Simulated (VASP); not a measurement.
# Si (a cell with a defect) in VASP: a series of runs

The runs below take Si (a cell with a defect) through single point, with PBEsol.

All numbers are computed with VASP 6.6.1; they aren't measurements. Logs are shortened: lines on timing, memory, paths and dates and some standing lists are left out, and cuts for length are marked.

## Step 1: The cell of the first run

The cell holds a defect, 17 atoms: a = 7.679 Å, b = 7.679 Å, c = 7.679 Å, α = 60.00°, β = 60.00°, γ = 60.00°.

## Step 2: Single point, PBEsol

Contents of INCAR:

```
SYSTEM = Si
ALGO = Normal
EDIFF = 1E-6
ENCUT = 400
GGA = PS
GGA_COMPAT = .FALSE.
ISIF = 2
ISMEAR = 0
LASPH = .TRUE.
LCHARG = .FALSE.
LREAL = .FALSE.
LWAVE = .FALSE.
NBANDS = 48
NELM = 120
PREC = Accurate
SIGMA = 0.05
```

Contents of KPOINTS:

```
k-points
0
G
  2 2 2
  0 0 0
```

Contents of POSCAR:

```
Si
1.0
    0.0000000000      5.4300000000      5.4300000000
    5.4300000000      0.0000000000      5.4300000000
    5.4300000000      5.4300000000      0.0000000000
Si
17
Direct
    0.0089788214      0.0086082873     -0.0191478821
    0.1282696133      0.1278644567      0.1191662983
   -0.0209585635     -0.0213375691      0.4882675875
    0.1046037753      0.1042313996      0.6139081952
    0.0098010129      0.4991135359      0.0081439227
    0.1436974217      0.6180600368      0.1274583794
    0.0079279926      0.4714366483      0.5179156538
    0.1278857274      0.6093930939      0.6369339779
    0.4995241252      0.0093773481      0.0081265193
    0.6184496317      0.1433153775      0.1274232965
    0.4718201657      0.0075452118      0.5178560773
    0.6097633517      0.1274806630      0.6369136280
    0.5119515654      0.5115616943      0.0207298343
    0.6367350829      0.6363118785      0.1451558932
    0.4992318600      0.4988255985      0.5182186004
    0.6180838858      0.6177126151      0.6527065378
    0.8440168508      0.8436144567      0.3525081952
```

Potentials or basis: VASP PAW PBE potentials, release 64 (Si).

Started as:

```bash
$ cat potpaw_PBE.64/Si/POTCAR > POTCAR
$ mpirun -np 1 vasp_std > vasp.out
```

OUTCAR:

```text
SYSTEM = Si
   EDIFF = 1E-6
   ENCUT = 400
   GGA = PS
   ISIF = 2
   ISMEAR = 0
   LASPH = .TRUE.
   LREAL = .FALSE.
   NELM = 120
   PREC = Accurate

 ion  position               nearest neighbor table
   1  0.009  0.009  0.981-   4 2.33   2 2.36  17 2.39  10 2.45   6 2.45
   2  0.128  0.128  0.119-   5 2.33   9 2.33   3 2.34   1 2.36  17 3.11
   3  0.979  0.979  0.488-   2 2.34   8 2.34  12 2.34   4 2.36  17 2.54
   4  0.105  0.104  0.614-   1 2.33   7 2.33  11 2.33   3 2.36
   5  0.010  0.499  0.008-   2 2.33   8 2.33   6 2.33  14 2.35
   6  0.144  0.618  0.127-  13 2.32   5 2.33   7 2.45   1 2.45  17 2.51
   7  0.008  0.471  0.518-   4 2.33   8 2.36  17 2.40  16 2.45   6 2.45
   8  0.128  0.609  0.637-   5 2.33  15 2.33   3 2.34   7 2.36  17 3.11
   9  0.500  0.009  0.008-   2 2.33  12 2.33  10 2.33  14 2.35
  10  0.618  0.143  0.127-  13 2.32   9 2.33  11 2.45   1 2.45  17 2.51
  11  0.472  0.008  0.518-   4 2.33  12 2.36  17 2.40  16 2.45  10 2.45
  12  0.610  0.127  0.637-   9 2.33  15 2.33   3 2.34  11 2.36  17 3.11
  13  0.512  0.512  0.021-  16 2.32  10 2.32   6 2.32  14 2.34
  14  0.637  0.636  0.145-  13 2.34   5 2.35   9 2.35  15 2.35
  15  0.499  0.499  0.518-   8 2.33  12 2.33  16 2.33  14 2.35
  16  0.618  0.618  0.653-  13 2.32  15 2.33  11 2.45   7 2.45  17 2.52
  17  0.844  0.844  0.353-   1 2.39   7 2.40  11 2.40   6 2.51  10 2.51  16 2.52   3 2.54  12 3.11
                             8 3.11   2 3.11

  LATTYP: Found a face centered cubic cell.
 ALAT       =    10.8600000000

  Lattice vectors:

 A1 = (   0.0000000000,   5.4300000000,   5.4300000000)
 A2 = (   5.4300000000,   0.0000000000,   5.4300000000)
 A3 = (   5.4300000000,   5.4300000000,   0.0000000000)

Analysis of symmetry for initial positions (statically):
=====================================================================
 Subroutine PRICEL returns:
 Original cell was already a primitive cell.

 Routine SETGRP: Setting up the symmetry group for a
 face centered cubic supercell.

 Subroutine GETGRP returns: Found  1 space group operations
 (whereof  1 operations were pure point group operations)
 out of a pool of 48 trial point group operations.

The static configuration has the point symmetry C_1 .

Analysis of symmetry for dynamics (positions and initial velocities):
=====================================================================
 Subroutine PRICEL returns:
 Original cell was already a primitive cell.

 Routine SETGRP: Setting up the symmetry group for a
 face centered cubic supercell.

 Subroutine GETGRP returns: Found  1 space group operations
 (whereof  1 operations were pure point group operations)
 out of a pool of 48 trial point group operations.

The dynamic configuration has the point symmetry C_1 .

[... 121 lines left out ...]
   PSTRESS=    0.0 pullay stress
   NELECT =      68.0000    total number of electrons
   NUPDOWN=      -1.0000    fix difference up-down
   EMIN   =  10.00;   EMAX   =-10.00  energy-range for DOS
   EFERMI =   0.00;   METHOD = LEGACY
   ISMEAR =     0;   SIGMA  =   0.05  broadening in eV -4-tet -1-fermi 0-gaus
   EFERMI_NEDOS =   21; number of points for ismear=-14 and -15
   IALGO  =     38    algorithm
   IMIX   =      4    mixing-type and parameters
     AMIX     =   0.40;   BMIX     =  1.00
     AMIX_MAG =   1.60;   BMIX_MAG =  1.00
  volume/ion in A,a.u.               =      18.84       127.11
  Fermi-wavevector in a.u.,A,eV,Ry     =   0.976715  1.845724 12.979587  0.953973
  Thomas-Fermi vector in A             =   2.107356
   LORBIT       =      0    0 simple, 1 ext, 2 COOP (PROOUT), +10 PAW based schemes
   GGA     = PS    functional components
   LHFCALC =     F    Hartree Fock is set to
   AEXX    =    0.0000 exact exchange contribution
   IVDW    =     0    specifies the selected vdW correction
   LEPSILON=     F    determine dielectric tensor
   LRPA    =     F    only Hartree local field effects (RPA)
 non-spin polarized calculation
 Gauss-broadening in eV      SIGMA  =   0.05
  energy-cutoff  :      400.00
  volume of cell :      320.21
 maximum number of plane-waves:      5817
   NGX = 25   NGY = 25   NGZ = 25

 number of electron      68.0000001 magnetization

 Free energy of the ion-electron system (eV)
  ---------------------------------------------------
  ext. energy  EPLUGINS =         0.00000000
  ---------------------------------------------------
  free energy    TOTEN  =       -93.65409501 eV

  energy without entropy =      -93.64037147  energy(sigma->0) =      -93.64723324

 E-fermi :   6.7093     XC(G=0):  -9.8209

 val. band max:        6.6495921382   @ k =   0.0000   0.0000   0.5000
 cond. band min:       6.7189148151   @ k =   0.5000   0.5000   0.0000
 fundamental gap:      0.0693226770
 Fermi energy:         6.7093360565

 k-point     1 :       0.0000    0.0000    0.0000
  band No.  band energies     occupation
      1      -6.3317      2.00000
      2      -3.8998      2.00000
      3      -3.6738      2.00000
      4      -3.6729      2.00000
      5      -3.5033      2.00000
      6      -2.7393      2.00000
[... 381 lines left out ...]
     45      10.0927      0.00000
     46      10.3361      0.00000
 [bands above 46 left out]

------------------------ aborting loop because EDIFF is reached ----------------------------------------

  FORCE on cell =-STRESS in cart. coord.  units (eV):
  Direction    XX          YY          ZZ          XY          YZ          ZX
  --------------------------------------------------------------------------------------
  -------------------------------------------------------------------------------------
  Total        5.5575478      5.5563261      5.5141290     -1.0868092     -1.1035438     -1.1025082
  in kB       27.8076508     27.8015381     27.5904012     -5.4379400     -5.5216729     -5.5164913
  external PRESSURE =      27.7331967 kB  Pullay stress =       0.0000000 kB

 VOLUME and BASIS-vectors are now :
 -----------------------------------------------------------------------------
  energy-cutoff  :      400.00
  volume of cell :      320.21
      direct lattice vectors                 reciprocal lattice vectors
     0.000000000  5.430000000  5.430000000    -0.092081031  0.092081031  0.092081031
     5.430000000  0.000000000  5.430000000     0.092081031 -0.092081031  0.092081031
     5.430000000  5.430000000  0.000000000     0.092081031  0.092081031 -0.092081031

 POSITION                                       TOTAL-FORCE (eV/Angst)
 -----------------------------------------------------------------------------------
      5.37277      5.37478      0.09550        -0.014907     -0.014933     -0.086266
      1.34138      1.34358      1.39081        -0.005485     -0.005602     -0.034004
      7.96543      7.96749     10.63033         0.059769      0.059888      0.061824
      3.89950      3.90152      1.13397         0.024269      0.024169      0.024448
      2.75441      0.09744      2.76341        -0.024483     -0.023581     -0.023794
      4.04816      1.47238      4.13634        -0.021504     -0.014991     -0.014744
[... 9 lines left out ...]
      6.89838      6.90039      6.71037        -0.014253     -0.013905     -0.018544
      6.49495      6.49713      9.16384         0.287988      0.288037      0.287777
 -----------------------------------------------------------------------------------
    total drift:                                0.000132      0.000091      0.000038

  FREE ENERGIE OF THE ION-ELECTRON SYSTEM (eV)
  ---------------------------------------------------
  free  energy   TOTEN  =       -93.6540950118 eV

  energy  without entropy=      -93.6403714672  energy(sigma->0) =      -93.64723324
```

stdout:

```text
POSCAR found type information on POSCAR Si
 POSCAR found :  1 types and      17 ions
 scaLAPACK will be used
 -----------------------------------------------------------------------------
|                                                                             |
|                                                                             |
|     You have a (more or less) 'large supercell' and for larger cells it     |
|     might be more efficient to use real-space projection operators.         |
|     Therefore, try LREAL= Auto in the INCAR file.                           |
|     Mind: For very accurate calculation, you might also keep the            |
|     reciprocal projection scheme (i.e. LREAL=.FALSE.).                      |
|                                                                             |
 -----------------------------------------------------------------------------

 -----------------------------------------------------------------------------
|                                                                             |
|                                                                             |
|     You enforced a specific xc type in the INCAR file but a different       |
|     I HOPE YOU KNOW WHAT YOU ARE DOING!                                     |
|                                                                             |
 -----------------------------------------------------------------------------

 LDA part: xc-table for (Slater+PW92), standard interpolation
 POSCAR, INCAR and KPOINTS ok, starting setup
 FFT: planning ... GRIDC
 FFT: planning ... GRID_SOFT
 FFT: planning ... GRID
 WAVECAR not read
 entering main loop
```

It took 97 s on 1 thread of Intel Xeon 8481C, shared host; peak memory 0.34 GiB.

What came out:

```
Free energy            : -93.6541 eV
Pressure               : 2.8 GPa
Largest force          : 0.499 eV/Å
Band gap on the k mesh : zero (bands 34 and 35 overlap by 0.08 eV)
```

Forces in eV/Å, atoms in the order of the input:
```
Si  -0.015 -0.015 -0.086
Si  -0.005 -0.006 -0.034
Si   0.060  0.060  0.062
Si   0.024  0.024  0.024
Si  -0.024 -0.024 -0.024
Si  -0.022 -0.015 -0.015
Si  -0.015 -0.084 -0.013
Si  -0.002 -0.034 -0.004
Si  -0.023 -0.025 -0.024
Si  -0.015 -0.021 -0.015
Si  -0.084 -0.015 -0.012
Si  -0.034 -0.002 -0.004
Si  -0.045 -0.044 -0.044
Si  -0.053 -0.053 -0.056
Si  -0.021 -0.021 -0.026
Si  -0.014 -0.014 -0.019
Si   0.288  0.288  0.288
```

Levels at points of the mesh, in eV from the Fermi level:
| k point | band 32 | band 33 | band 34 | band 35 | band 36 | band 37 |
| --- | --- | --- | --- | --- | --- | --- |
| (0.00, 0.00, 0.00) | -0.67 | -0.67 | -0.44 | -0.07 | -0.06 | 0.17 |
| (0.50, 0.00, 0.00) | -1.32 | -0.97 | -0.06 | 0.11 | 0.76 | 0.89 |
| (0.00, 0.50, 0.00) | -1.32 | -0.97 | -0.06 | 0.11 | 0.76 | 0.89 |
| (0.00, 0.00, 0.50) | -1.32 | -0.97 | -0.06 | 0.11 | 0.76 | 0.89 |
| (0.50, 0.50, 0.50) | -1.25 | -1.25 | -0.28 | 0.39 | 0.40 | 1.15 |
| (0.50, 0.50, 0.00) | -1.69 | -0.77 | 0.01 | 0.48 | 1.24 | 1.37 |
| (0.00, 0.50, 0.50) | -1.69 | -0.77 | 0.01 | 0.48 | 1.24 | 1.37 |
| (0.50, 0.00, 0.50) | -1.69 | -0.77 | 0.01 | 0.48 | 1.24 | 1.37 |

Caveat: the k points lie up to 0.50 Å⁻¹ apart; the PAW data sets were made with another functional, which shifts forces and pressure a little.

## Step 3: Single point, PBEsol

Contents of INCAR:

```
PREC     = Accurate       # precision mode
ENCUT    = 400            # plane-wave cutoff, eV
EDIFF    = 1E-6           # SCF threshold, eV
ISMEAR   = 0              # smearing method
SIGMA    = 0.05           # smearing width, eV
LREAL    = False          # projectors in reciprocal space
LASPH    = True           # aspherical terms in the spheres
NELM     = 120            # most SCF steps
ALGO     = Normal         # electronic algorithm
ISIF     = 2              # what is computed and relaxed
LWAVE    = False          # write WAVECAR
LCHARG   = False          # write CHGCAR
GGA      = PS             # functional
NBANDS   = 48             # bands
GGA_COMPAT= False
```

Contents of KPOINTS:

```
Automatic mesh
0
Gamma
  2 2 2
```

Contents of POSCAR:

```
Si
1.0
    0.0000000000      5.4300000000      5.4300000000
    5.4300000000      0.0000000000      5.4300000000
    5.4300000000      5.4300000000      0.0000000000
Si
17
Direct
    0.0007592081      0.0005247698     -0.0095761510
    0.1218675875      0.1222184162      0.1201182320
   -0.0085577348     -0.0084748619      0.4913501842
    0.1155902394      0.1154488029      0.6157539595
    0.0180475138      0.4935946593     -0.0066860037
    0.1656514733      0.6065930939      0.1071407919
    0.0008786372      0.4900950276      0.5011349908
    0.1223369245      0.6203155617      0.6219220074
    0.4932546961      0.0184287293     -0.0068976059
    0.6068286372      0.1653549724      0.1071196133
    0.4902461326      0.0005929098      0.5010837017
    0.6202227440      0.1224728361      0.6217076427
    0.5240360037      0.5237308471      0.0243866483
    0.6512858195      0.6517081031      0.1507924494
    0.4937157459      0.4938433702      0.5176015654
    0.6068783610      0.6066216390      0.6659899632
    0.7884788214      0.7881821363      0.2888243094
```

Potentials or basis: VASP PAW PBE potentials, release 64 (Si).

Started as:

```bash
$ cat potpaw_PBE.64/Si/POTCAR > POTCAR
$ mpirun -np 1 vasp_std > vasp.out
```

Wall time 59 s (1 thread of Intel Xeon 8481C, shared host); peak memory 0.34 GiB.

It converged, with:

```
Free energy            : -93.6648 eV
Pressure               : 2.4 GPa
Largest force          : 0.024 eV/Å
Band gap on the k mesh : zero (bands 34 and 35 overlap by 0.09 eV)
```

Forces on the atoms (eV/Å):
```
Si   0.005  0.003  0.014
Si   0.001  0.005  0.006
Si  -0.006 -0.006 -0.006
Si  -0.003 -0.004 -0.002
Si  -0.009  0.001 -0.001
Si   0.001 -0.006 -0.005
Si  -0.001  0.009  0.002
Si   0.004  0.002  0.000
Si   0.003 -0.004  0.002
Si  -0.006 -0.003 -0.006
Si   0.011  0.000  0.005
Si   0.004  0.006 -0.002
Si   0.014  0.013  0.015
Si  -0.002  0.003 -0.008
Si  -0.003 -0.002 -0.015
Si  -0.004 -0.004  0.006
Si  -0.008 -0.012 -0.004
```

Stress tensor (GPa, compression positive):
```
 2.43 -0.46 -0.46
-0.46  2.43 -0.46
-0.46 -0.46  2.44
```

Levels at points of the mesh, in eV from the Fermi level:
```tsv
k point	band 30	band 31	band 32	band 33	band 34	band 35	band 36	band 37	band 38	band 39
(0.00, 0.00, 0.00)	-1.39	-1.11	-0.66	-0.66	-0.43	-0.07	-0.07	0.24	0.24	0.79
(0.50, 0.00, 0.00)	-1.39	-1.32	-1.29	-0.82	-0.16	0.20	0.68	0.90	1.02	1.32
(0.00, 0.50, 0.00)	-1.39	-1.32	-1.29	-0.82	-0.16	0.20	0.68	0.90	1.02	1.32
(0.00, 0.00, 0.50)	-1.39	-1.32	-1.29	-0.81	-0.16	0.20	0.69	0.90	1.02	1.32
(0.50, 0.50, 0.50)	-1.31	-1.31	-1.24	-1.23	-0.27	0.35	0.35	1.17	1.17	1.21
(0.50, 0.50, 0.00)	-1.89	-1.82	-1.64	-0.76	0.01	0.39	1.28	1.46	1.57	1.90
(0.00, 0.50, 0.50)	-1.89	-1.82	-1.64	-0.76	0.01	0.39	1.28	1.46	1.57	1.90
(0.50, 0.00, 0.50)	-1.89	-1.82	-1.64	-0.76	0.01	0.39	1.28	1.46	1.57	1.90
```

Caveat: the k points lie up to 0.50 Å⁻¹ apart; the PAW data sets were made with another functional, which shifts forces and pressure a little.

## Step 4: Single point, PBEsol

Contents of INCAR:

```
SYSTEM = Si
ALGO     = Normal         ! electronic algorithm
EDIFF    = 1E-6           ! SCF threshold, eV
ENCUT    = 400            ! plane-wave cutoff, eV
GGA      = PS             ! functional
GGA_COMPAT= .FALSE.      
ISIF     = 2              ! what is computed and relaxed
ISMEAR   = 0              ! smearing method
LASPH    = .TRUE.         ! aspherical terms in the spheres
LCHARG   = .TRUE.         ! write CHGCAR
LELF     = .TRUE.         ! ELF
LREAL    = .FALSE.        ! projectors in reciprocal space
LVHAR    = .TRUE.       
LWAVE    = .FALSE.        ! write WAVECAR
NBANDS   = 48             ! bands
NELM     = 120            ! most SCF steps
PREC     = Accurate       ! precision mode
SIGMA    = 0.05           ! smearing width, eV
```

Contents of KPOINTS:

```
k-points
0
G
  2 2 2
  0 0 0
```

Contents of POSCAR:

```
Si
1.0
    0.0000000000      5.4300000000      5.4300000000
    5.4300000000      0.0000000000      5.4300000000
    5.4300000000      5.4300000000      0.0000000000
Si
17
Direct
   -0.0260220274     -0.0258689144      0.0777578687
    0.1317619607      0.1308190630      0.1304292083
    0.0184953419      0.0168377779      0.5046538994
    0.1016178481      0.1011529471      0.6962399260
    0.0066045460      0.5021754164     -0.0108334290
    0.1320486571      0.6069680830      0.1303050288
    0.0188826633      0.4601171448      0.5045268991
    0.1360307073      0.6237321348      0.6168930679
    0.5029991569      0.0054499322     -0.0111722426
    0.6067927668      0.1318505290      0.1299336481
    0.4604128053      0.0180886111      0.5041640587
    0.6246160473      0.1354922843      0.6166064049
    0.5032527444      0.5030988825     -0.0113021278
    0.6354857720      0.6343822668      0.0962229754
    0.5106335137      0.5101283220      0.4693542093
    0.6246005501      0.6236619343      0.6164992495
    0.8356999464      0.8359605852      0.4922649554
```

Started as:

```bash
$ cat potpaw_PBE.64/Si/POTCAR > POTCAR
$ mpirun -np 1 vasp_std > vasp.out
```

Wall time 89 s (1 thread of Intel Xeon 8481C, shared host); peak memory 0.34 GiB.

It converged, with:

```
Free energy            : -93.6640 eV
Pressure               : 2.5 GPa
Largest force          : 0.040 eV/Å
Band gap on the k mesh : zero (bands 34 and 35 overlap by 0.08 eV)
```

Forces on the atoms (eV/Å):
```
Si   0.013  0.015 -0.013
Si  -0.015 -0.018  0.004
Si   0.013  0.005  0.011
Si   0.016  0.013 -0.017
Si   0.014  0.001 -0.011
Si  -0.001 -0.019  0.015
Si  -0.011  0.002 -0.015
Si  -0.018  0.010  0.017
Si   0.006  0.015 -0.005
Si  -0.018  0.006  0.017
Si   0.004 -0.009 -0.008
Si   0.014 -0.019  0.015
Si   0.005  0.012 -0.008
Si   0.021  0.017 -0.021
Si  -0.005  0.000  0.006
Si  -0.015 -0.019 -0.016
Si  -0.024 -0.013  0.030
```

Stress tensor (GPa, compression positive):
```
 2.46 -0.46  0.48
-0.46  2.42  0.47
 0.48  0.47  2.48
```

Levels at points of the mesh, in eV from the Fermi level:
| k point | band 30 | band 31 | band 32 | band 33 | band 34 | band 35 | band 36 | band 37 | band 38 | band 39 |
| --- | --- | --- | --- | --- | --- | --- | --- | --- | --- | --- |
| (0.00, 0.00, 0.00) | -1.38 | -1.11 | -0.66 | -0.65 | -0.43 | -0.06 | -0.06 | 0.24 | 0.25 | 0.80 |
| (0.50, 0.00, 0.00) | -1.38 | -1.32 | -1.28 | -0.82 | -0.15 | 0.20 | 0.68 | 0.91 | 1.04 | 1.33 |
| (0.00, 0.50, 0.00) | -1.38 | -1.31 | -1.28 | -0.81 | -0.16 | 0.21 | 0.68 | 0.91 | 1.03 | 1.33 |
| (0.00, 0.00, 0.50) | -1.31 | -1.30 | -1.23 | -1.22 | -0.25 | 0.36 | 0.37 | 1.18 | 1.19 | 1.22 |
| (0.50, 0.50, 0.50) | -1.38 | -1.31 | -1.28 | -0.81 | -0.16 | 0.21 | 0.68 | 0.91 | 1.03 | 1.32 |
| (0.50, 0.50, 0.00) | -1.88 | -1.82 | -1.64 | -0.74 | 0.01 | 0.40 | 1.30 | 1.47 | 1.58 | 1.91 |
| (0.00, 0.50, 0.50) | -1.88 | -1.82 | -1.64 | -0.74 | 0.01 | 0.40 | 1.30 | 1.47 | 1.58 | 1.91 |
| (0.50, 0.00, 0.50) | -1.88 | -1.82 | -1.64 | -0.73 | 0.01 | 0.40 | 1.30 | 1.48 | 1.58 | 1.91 |

Caveat: the k points lie up to 0.50 Å⁻¹ apart; the PAW data sets were made with another functional, which shifts forces and pressure a little.

## Step 5: Overview

| cell | gap on the mesh (eV) | pressure (GPa) | largest force (eV/Å) |
| --- | --- | --- | --- |
| as given, atomic positions A | none | 2.8 | 0.50 |
| as given, atomic positions B | none | 2.4 | 0.02 |
| as given, atomic positions C | none | 2.5 | 0.04 |

Alike in all rows: task single point; level PBEsol; potentials or basis VASP PAW PBE potentials, release 64 (Si); no spin polarisation; k mesh 2 × 2 × 2; cutoff (eV) 400; smearing gaussian 0.05 eV.

Caveats: all runs use coarse meshes; the PAW data sets were made with another functional, which shifts forces and pressure a little.

Absolute energies hang on the potentials; compare differences alone.

The gap in the log of VASP goes by the Fermi energy; the results here count the filled bands.